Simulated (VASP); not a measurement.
# Si16C15N (a cell with a defect) in VASP: relaxation of the atoms with PBE

Aim: the relaxation of the atoms of Si16C15N (a cell with a defect) with PBE.

All numbers are computed with VASP 6.6.1; they aren't measurements. Logs are shortened: lines on timing, memory, paths and dates and some standing lists are left out, and cuts for length are marked.

## (1) The cell of the first run

The cell holds a defect, 32 atoms: a = 6.152 Å, b = 6.152 Å, c = 10.096 Å, α = 90.00°, β = 90.00°, γ = 120.00°.

## (2) Relaxation of the atoms, PBE

File INCAR:

```
SYSTEM = Si16C15N
PREC = Accurate ; ENCUT = 520
EDIFF = 1E-6 ; ISMEAR = -1
SIGMA = 0.01 ; LREAL = Auto
LASPH = .TRUE. ; NELM = 100
ALGO = Normal ; ISIF = 2
LWAVE = .FALSE. ; LCHARG = .FALSE.
GGA = PE ; IBRION = 2
NSW = 60 ; EDIFFG = -0.03
NELECT = 128.0 ; KPAR = 2
```

File KPOINTS:

```
Automatic mesh
0
G
  4 4 2
  0 0 0
```

File POSCAR:

```
Si16C15N
1.0
    6.1520000000      0.0000000000      0.0000000000
   -3.0760000000      5.3277882840      0.0000000000
    0.0000000000      0.0000000000     10.0960000000
Si N C
16 1 15
Direct
    0.1666666666      0.3333333334      0.0000000000
    0.1666666666      0.3333333334      0.5000000000
    0.1666666666      0.8333333334      0.0000000000
    0.1666666666      0.8333333334      0.5000000000
    0.6666666666      0.3333333334      0.0000000000
    0.6666666666      0.3333333334      0.5000000000
    0.6666666666      0.8333333334      0.0000000000
    0.6666666666      0.8333333334      0.5000000000
    0.3333333334      0.1666666666      0.2500000000
    0.3333333334      0.1666666666      0.7500000000
    0.3333333334      0.6666666666      0.2500000000
    0.3333333334      0.6666666666      0.7500000000
    0.8333333334      0.1666666666      0.2500000000
    0.8333333334      0.1666666666      0.7500000000
    0.8333333334      0.6666666666      0.2500000000
    0.8333333334      0.6666666666      0.7500000000
    0.1666666666      0.3333333334      0.1925000000
    0.1666666666      0.3333333334      0.6925000000
    0.1666666666      0.8333333334      0.1925000000
    0.1666666666      0.8333333334      0.6925000000
    0.6666666666      0.3333333334      0.1925000000
    0.6666666666      0.3333333334      0.6925000000
    0.6666666666      0.8333333334      0.1925000000
    0.6666666666      0.8333333334      0.6925000000
    0.3333333334      0.1666666666      0.4425000000
    0.3333333334      0.1666666666      0.9425000000
    0.3333333334      0.6666666666      0.4425000000
    0.3333333334      0.6666666666      0.9425000000
    0.8333333334      0.1666666666      0.4425000000
    0.8333333334      0.1666666666      0.9425000000
    0.8333333334      0.6666666666      0.4425000000
    0.8333333334      0.6666666666      0.9425000000
```

Potentials or basis: VASP PAW PBE potentials, release 64 (Si, N, C).

Command:

```
$ cat potpaw_PBE.64/Si/POTCAR potpaw_PBE.64/N/POTCAR potpaw_PBE.64/C/POTCAR > POTCAR
$ mpirun -np 2 vasp_std > vasp.out
```

OUTCAR:

```text
SYSTEM = Si16C15N
   PREC = Accurate
   ENCUT = 520
   EDIFF = 1E-6
   ISMEAR = -1
   LREAL = Auto
   LASPH = .TRUE.
   NELM = 100
   ISIF = 2
   GGA = PE
   IBRION = 2
   NSW = 60
   EDIFFG = -0.03
   NELECT = 128.0

 ion  position               nearest neighbor table
   1  0.167  0.333  0.000-  28 1.87  30 1.87  26 1.87  17 1.94   3 3.08   7 3.08   3 3.08   7 3.08
                             5 3.08   5 3.08  12 3.09  11 3.09  14 3.09  13 3.09  10 3.09   9 3.09
   2  0.167  0.333  0.500-  27 1.87  29 1.87  25 1.87  18 1.94   4 3.08   8 3.08   4 3.08   8 3.08
                             6 3.08   6 3.08  12 3.09  11 3.09  14 3.09  13 3.09  10 3.09   9 3.09
   3  0.167  0.833  0.000-  26 1.87  32 1.87  28 1.87  19 1.94   1 3.08   5 3.08   1 3.08   5 3.08
                             7 3.08   7 3.08  10 3.09   9 3.09  16 3.09  15 3.09  12 3.09  11 3.09
   4  0.167  0.833  0.500-  25 1.87  31 1.87  27 1.87  20 1.94   2 3.08   6 3.08   2 3.08   6 3.08
                             8 3.08   8 3.08  10 3.09   9 3.09  16 3.09  15 3.09  12 3.09  11 3.09
   5  0.667  0.333  0.000-  32 1.87  26 1.87  30 1.87  21 1.94   3 3.08   7 3.08   7 3.08   3 3.08
                             1 3.08   1 3.08  16 3.09  15 3.09  10 3.09   9 3.09  14 3.09  13 3.09
   6  0.667  0.333  0.500-  31 1.87  25 1.87  29 1.87  22 1.94   4 3.08   8 3.08   8 3.08   4 3.08
                             2 3.08   2 3.08  16 3.09  15 3.09  10 3.09   9 3.09  14 3.09  13 3.09
   7  0.667  0.833  0.000-  30 1.87  28 1.87  32 1.87  23 1.94   1 3.08   5 3.08   5 3.08   1 3.08
                             3 3.08   3 3.08  14 3.09  13 3.09  12 3.09  11 3.09  16 3.09  15 3.09
   8  0.667  0.833  0.500-  29 1.87  27 1.87  31 1.87  24 1.94   2 3.08   6 3.08   6 3.08   2 3.08
                             4 3.08   4 3.08  14 3.09  13 3.09  12 3.09  11 3.09  16 3.09  15 3.09
   9  0.333  0.167  0.250-  19 1.87  21 1.87  17 1.87  25 1.94  11 3.08  15 3.08  11 3.08  15 3.08
[... 17 lines left out ...]
  19  0.167  0.833  0.193-   9 1.87  15 1.87  11 1.87   3 1.94
  20  0.167  0.833  0.693-  10 1.87  16 1.87  12 1.87   4 1.94
  21  0.667  0.333  0.193-  15 1.87   9 1.87  13 1.87   5 1.94
  22  0.667  0.333  0.693-  16 1.87  10 1.87  14 1.87   6 1.94
[... 8 lines left out ...]
  31  0.833  0.667  0.443-   6 1.87   4 1.87   8 1.87  15 1.94
  32  0.833  0.667  0.943-   5 1.87   3 1.87   7 1.87  16 1.94

  LATTYP: Found a hexagonal cell.
 ALAT       =     6.1520000000
 C/A-ratio  =     1.6410923277

  Lattice vectors:

 A1 = (   6.1520000000,   0.0000000000,   0.0000000000)
 A2 = (  -3.0760000000,   5.3277882840,   0.0000000000)
 A3 = (   0.0000000000,   0.0000000000,  10.0960000000)

Analysis of symmetry for initial positions (statically):
=====================================================================
 Subroutine PRICEL returns:
 Original cell was already a primitive cell.

 Routine SETGRP: Setting up the symmetry group for a
 hexagonal supercell.

 Subroutine GETGRP returns: Found  6 space group operations
 (whereof  2 operations were pure point group operations)
 out of a pool of 24 trial point group operations.

The static configuration has the point symmetry C_1h.
 The point group associated with its full space group is C_3v.

Analysis of symmetry for dynamics (positions and initial velocities):
=====================================================================
 Subroutine PRICEL returns:
 Original cell was already a primitive cell.

 Routine SETGRP: Setting up the symmetry group for a
 hexagonal supercell.

 Subroutine GETGRP returns: Found  6 space group operations
 (whereof  2 operations were pure point group operations)
 out of a pool of 24 trial point group operations.

The dynamic configuration has the point symmetry C_1h.
 The point group associated with its full space group is C_3v.

 Subroutine INISYM returns: Found  6 space group operations
 (whereof  2 operations are pure point group operations),
 and found     1 'primitive' translations

----------------------------------------------------------------------------------------

                                     Primitive cell

  volume of cell :     330.9121

  direct lattice vectors                    reciprocal lattice vectors
     6.152000000  0.000000000  0.000000000     0.162548765  0.093847573  0.000000000
    -3.076000000  5.327788284  0.000000000     0.000000000  0.187695146  0.000000000
     0.000000000  0.000000000 10.096000000     0.000000000  0.000000000  0.099049128

  length of vectors
     6.152000000  6.152000000 10.096000000     0.187695146  0.187695146  0.099049128

  position of ions in fractional coordinates (direct lattice)
     0.166666667  0.333333333  0.000000000
[... 79 lines left out ...]
     0.000000000  0.046923787  0.000000000     0.000000000  0.250000000  0.000000000
     0.000000000  0.000000000  0.049524564     0.000000000  0.000000000  0.500000000

  Length of vectors
     0.046923787  0.046923787  0.049524564

  Shift w.r.t. Gamma in fractional coordinates (k-lattice)
     0.000000000  0.000000000  0.000000000

 Subroutine IBZKPT returns following result:
 ===========================================

 Found      8 irreducible k-points:

 Following reciprocal coordinates:
            Coordinates               Weight
  0.000000  0.000000  0.000000      1.000000
  0.250000  0.000000  0.000000      6.000000
  0.500000  0.000000  0.000000      3.000000
  0.250000  0.250000  0.000000      6.000000
  0.000000  0.000000  0.500000      1.000000
  0.250000  0.000000  0.500000      6.000000
  0.500000  0.000000  0.500000      3.000000
  0.250000  0.250000  0.500000      6.000000
   k-points           NKPTS =      8   k-points in BZ     NKDIM =      8   number of bands    NBANDS=     81
   number of dos      NEDOS =    301   number of ions     NIONS =     32
   total plane-waves  NPLWV = 184320
   dimension x,y,z NGX =    48 NGY =   48 NGZ =   80
   dimension x,y,z NGXF=    96 NGYF=   96 NGZF=  160
   ions per type =              16   1  15
   NGX,Y,Z   is equivalent  to a cutoff of  12.97, 12.97, 13.17 a.u.
   NGXF,Y,Z  is equivalent  to a cutoff of  25.94, 25.94, 26.35 a.u.
 SYSTEM =  Si16C15N
   PREC   = accura    normal or accurate (medium, high low for compatibility)
   ISTART =      0    job   : 0-new  1-cont  2-samecut
   ICHARG =      2    charge: 1-file 2-atom 10-const
   ISPIN  =      1    spin polarized calculation?
   LNONCOLLINEAR =      F non collinear calculations
   LSORBIT =      F    spin-orbit coupling
   LASPH  =      T    aspherical Exc in radial PAW
   ENCUT  =  520.0 eV  38.22 Ry    6.18 a.u.  11.44 11.44 18.77*2*pi/ulx,y,z
   NELM   =    100;   NELMIN=  2; NELMDL= -5     # of ELM steps
   EDIFF  = 0.1E-05   stopping-criterion for ELM
   LREAL  =      T    real-space projection
   EDIFFG = -.3E-01   stopping-criterion for IOM
   NSW    =     60    number of steps for IOM
   IBRION =      2    ionic relax: 0-MD 1-quasi-New 2-CG
   NFREE  =      1    steps in history (QN), initial steepest desc. (CG)
   ISIF   =      2    stress and relaxation
   ISYM   =      2    0-nonsym 1-usesym 2-fastsym
   POTIM  = 0.5000    time-step for ionic-motion
   TEBEG  =    0.0;   TEEND  =   0.0 temperature during run
   PSTRESS=    0.0 pullay stress
   NELECT =     128.0000    total number of electrons
   NUPDOWN=      -1.0000    fix difference up-down
   EMIN   =  10.00;   EMAX   =-10.00  energy-range for DOS
   EFERMI =   0.00;   METHOD = LEGACY
   ISMEAR =    -1;   SIGMA  =   0.01  broadening in eV -4-tet -1-fermi 0-gaus
   EFERMI_NEDOS =   21; number of points for ismear=-14 and -15
   IALGO  =     38    algorithm
   IMIX   =      4    mixing-type and parameters
     AMIX     =   0.40;   BMIX     =  1.00
     AMIX_MAG =   1.60;   BMIX_MAG =  1.00
  volume/ion in A,a.u.               =      10.34        69.78
  Fermi-wavevector in a.u.,A,eV,Ry     =   1.192817  2.254098 19.358549  1.422813
  Thomas-Fermi vector in A             =   2.328847
   LORBIT       =      0    0 simple, 1 ext, 2 COOP (PROOUT), +10 PAW based schemes
   GGA     = PE    functional components
   LHFCALC =     F    Hartree Fock is set to
   AEXX    =    0.0000 exact exchange contribution
   IVDW    =     0    specifies the selected vdW correction
   LEPSILON=     F    determine dielectric tensor
   LRPA    =     F    only Hartree local field effects (RPA)
 conjugate gradient relaxation of ions
 non-spin polarized calculation
  energy-cutoff  :      520.00
  volume of cell :      330.91
 maximum number of plane-waves:      8977
 NGX is ok and might be reduce to    48

--------------------------------------- Ionic step        1  -------------------------------------------

 number of electron     128.0000001 magnetization

 Free energy of the ion-electron system (eV)
  ---------------------------------------------------
  ext. energy  EPLUGINS =         0.00000000
  ---------------------------------------------------
  free energy    TOTEN  =      -250.01725384 eV

  energy without entropy =     -250.01725384  energy(sigma->0) =     -250.01725384

------------------------ aborting loop because EDIFF is reached ----------------------------------------

  FORCE on cell =-STRESS in cart. coord.  units (eV):
  Direction    XX          YY          ZZ          XY          YZ          ZX
  --------------------------------------------------------------------------------------
  -------------------------------------------------------------------------------------
  Total       -3.7958718     -3.7958718    -14.5805673      0.0000000     -0.0000000      0.0000000
  in kB      -18.3784760    -18.3784760    -70.5947454      0.0000000     -0.0000000      0.0000000
  external PRESSURE =     -35.7838992 kB  Pullay stress =       0.0000000 kB
[... 449 lines left out ...]
--------------------------------------- Ionic step        8  -------------------------------------------

 number of electron     127.9999995 magnetization

 Free energy of the ion-electron system (eV)
  ---------------------------------------------------
  ext. energy  EPLUGINS =         0.00000000
  ---------------------------------------------------
  free energy    TOTEN  =      -250.43407596 eV

  energy without entropy =     -250.43407596  energy(sigma->0) =     -250.43407596

 E-fermi :   8.4895     XC(G=0): -11.3137

 val. band max:        8.2541626004   @ k =   0.0000   0.0000   0.0000
 cond. band min:      10.3054104819   @ k =   0.0000   0.0000   0.0000
 fundamental gap:      2.0512478816
 Fermi energy:         8.4894555853

 k-point     1 :       0.0000    0.0000    0.0000
  band No.  band energies     occupation
      1      -8.5501      2.00000
      2      -6.7934      2.00000
      3      -6.0665      2.00000
      4      -5.5137      2.00000
      5      -3.9927      2.00000
      6      -3.9927      2.00000
[... 621 lines left out ...]
     75      13.6417      0.00000
     76      13.7108      0.00000
 [bands above 76 left out]

------------------------ aborting loop because EDIFF is reached ----------------------------------------

  FORCE on cell =-STRESS in cart. coord.  units (eV):
  Direction    XX          YY          ZZ          XY          YZ          ZX
  --------------------------------------------------------------------------------------
  -------------------------------------------------------------------------------------
  Total       -7.4738549     -7.4738549     -8.6839181      0.0000000      0.0000000      0.0000000
  in kB      -36.1861698    -36.1861698    -42.0449341      0.0000000      0.0000000      0.0000000
  external PRESSURE =     -38.1390912 kB  Pullay stress =       0.0000000 kB
[... 47 lines left out ...]
  FREE ENERGIE OF THE ION-ELECTRON SYSTEM (eV)
  ---------------------------------------------------
  free  energy   TOTEN  =      -250.4340759572 eV

  energy  without entropy=     -250.4340759572  energy(sigma->0) =     -250.43407596

 reached required accuracy - stopping structural energy minimisation
```

Wall time 12 min (2 MPI ranks of Intel Xeon Platinum 8488C (Sapphire Rapids), shared host); peak memory 0.54 GiB.

Results:

| Quantity | Value |
| --- | --- |
| Free energy | -250.4341 eV |
| Energy gained by relaxing | 13.0 meV/atom |
| Ionic steps | 8 |
| Largest force after relaxing | 0.020 eV/Å |

Forces in eV/Å, atoms in the order of the input:
```
Si   0.000  0.000 -0.015
Si   0.000  0.000 -0.005
Si  -0.005 -0.003  0.003
Si   0.012  0.007 -0.004
Si   0.000  0.005  0.003
Si   0.000 -0.014 -0.004
Si   0.005 -0.003  0.003
Si  -0.012  0.007 -0.004
Si  -0.013  0.007  0.000
Si   0.001 -0.001  0.007
Si   0.000 -0.015  0.000
Si   0.000  0.001  0.007
Si   0.013  0.007  0.000
Si  -0.001 -0.001  0.007
Si   0.000  0.000  0.011
Si   0.000  0.000 -0.009
N    0.000  0.000  0.020
C    0.000  0.000 -0.005
C   -0.001 -0.001 -0.008
C    0.006  0.004  0.003
C    0.000  0.001 -0.008
C    0.000 -0.007  0.003
C    0.001 -0.001 -0.008
C   -0.006  0.004  0.003
C   -0.007  0.004 -0.005
C   -0.003  0.002  0.005
C    0.000 -0.008 -0.005
C    0.000 -0.004  0.005
C    0.007  0.004 -0.005
C    0.003  0.002  0.005
C    0.000  0.000  0.007
C    0.000  0.000 -0.008
```

Step by step:
```csv
step,energy change (eV),largest force (eV/Å),pressure (GPa)
1,0.0000,1.6447,-3.58
2,-0.1440,1.6100,-3.52
3,-0.4036,0.3160,-3.77
4,-0.4085,0.2735,-3.82
5,-0.4152,0.0915,-3.81
6,-0.4163,0.0592,-3.82
7,-0.4164,0.0711,-3.81
8,-0.4168,0.0199,-3.81
```

Final structure:
```cif
data_structure
_symmetry_space_group_name_H-M 'P 1'
_symmetry_Int_Tables_number 1
_cell_length_a 6.1520
_cell_length_b 6.1520
_cell_length_c 10.0960
_cell_angle_alpha 90.000
_cell_angle_beta 90.000
_cell_angle_gamma 120.000
_cell_volume 330.91
loop_
_atom_site_label
_atom_site_type_symbol
_atom_site_fract_x
_atom_site_fract_y
_atom_site_fract_z
_atom_site_occupancy
Si1 Si 0.16667 0.33333 0.99861 1
Si2 Si 0.16667 0.33333 0.50361 1
Si3 Si 0.16533 0.83267 0.00112 1
Si4 Si 0.16583 0.83291 0.50271 1
Si5 Si 0.66733 0.33467 0.00112 1
Si6 Si 0.66709 0.33417 0.50271 1
Si7 Si 0.66733 0.83267 0.00112 1
Si8 Si 0.66709 0.83291 0.50271 1
Si9 Si 0.33579 0.16421 0.25348 1
Si10 Si 0.33326 0.16674 0.75208 1
Si11 Si 0.33579 0.67158 0.25348 1
Si12 Si 0.33326 0.66651 0.75208 1
Si13 Si 0.82842 0.16421 0.25348 1
Si14 Si 0.83349 0.16674 0.75208 1
Si15 Si 0.83333 0.66667 0.25412 1
Si16 Si 0.83333 0.66667 0.75159 1
N1 N 0.16667 0.33333 0.18963 1
C1 C 0.16667 0.33333 0.69070 1
C2 C 0.16525 0.83262 0.18956 1
C3 C 0.16729 0.83364 0.69047 1
C4 C 0.66738 0.33475 0.18956 1
C5 C 0.66636 0.33271 0.69047 1
C6 C 0.66738 0.83262 0.18956 1
C7 C 0.66636 0.83364 0.69047 1
C8 C 0.33248 0.16752 0.43901 1
C9 C 0.33305 0.16695 0.94200 1
C10 C 0.33248 0.66495 0.43901 1
C11 C 0.33305 0.66610 0.94200 1
C12 C 0.83505 0.16752 0.43901 1
C13 C 0.83390 0.16695 0.94200 1
C14 C 0.83333 0.66667 0.44061 1
C15 C 0.83333 0.66667 0.93981 1
```

Caveat: the cell carries a net charge on a neutralising background, which shifts energy and pressure; the cell is charged against a uniform background, so pressure and absolute levels hang on convention.
